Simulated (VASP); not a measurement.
A run of VASP 6.6.1 is set up as follows.

The input POSCAR:

```
Fe
1.0
   -1.3395625374      1.3395625374      1.3395625374
    1.3395625374     -1.3395625374      1.3395625374
    1.3395625374      1.3395625374     -1.3395625374
Fe
1
Direct
    0.0000000000      0.0000000000      0.0000000000
```

Contents of INCAR.step1:

```
SYSTEM = Fe
ALGO = Normal
EDIFF = 1E-5
ENCUT = 660
GGA = PE
GGA_COMPAT = .FALSE.
ISMEAR = -1
ISPIN = 2
LASPH = .TRUE.
LCHARG = .FALSE.
LMAXMIX = 4
LREAL = .FALSE.
LWAVE = .TRUE.
MAGMOM = 3
NBANDS = 14
NELM = 200
PREC = Accurate
SIGMA = 0.05
```

The input INCAR.step2:

```
SYSTEM = Fe
ALGO = Normal
EDIFF = 1E-6
ENCUT = 660
GGA_COMPAT = .FALSE.
ISIF = 2
ISMEAR = -1
ISPIN = 2
ISTART = 1
LASPH = .TRUE.
LCHARG = .FALSE.
LMAXMIX = 4
LMIXTAU = .TRUE.
LORBIT = 11
LREAL = .FALSE.
LWAVE = .FALSE.
MAGMOM = 3
METAGGA = R2SCAN
NBANDS = 14
NELM = 200
PREC = Accurate
SIGMA = 0.05
```

The input KPOINTS:

```
k-points
0
G
  14 14 14
  0 0 0
```

Potentials or basis: VASP PAW PBE potentials, release 64 (Fe).

The run is started by

```sh
$ cat potpaw_PBE.64/Fe/POTCAR > POTCAR
$ cp INCAR.step1 INCAR
$ mpirun -np 1 vasp_std > vasp.out
$ cp INCAR.step2 INCAR
$ mpirun -np 1 vasp_std > vasp.out
```

Task: Estimate the net moment.

Result: 2.17 μB per cell.

Task: What does it give for the site moments?

Result: Fe +2.16 μB.

Task: Estimate the pressure.

Result: 47.9 GPa.

Caveat: the cell stands under pressure; the PAW data sets were made with another functional, which shifts forces and pressure a little.

Timing: the r2SCAN single point behind this needed 1.9 min of wall time on one MPI rank of Intel Xeon 8481C. The host was shared, so the time is rough.
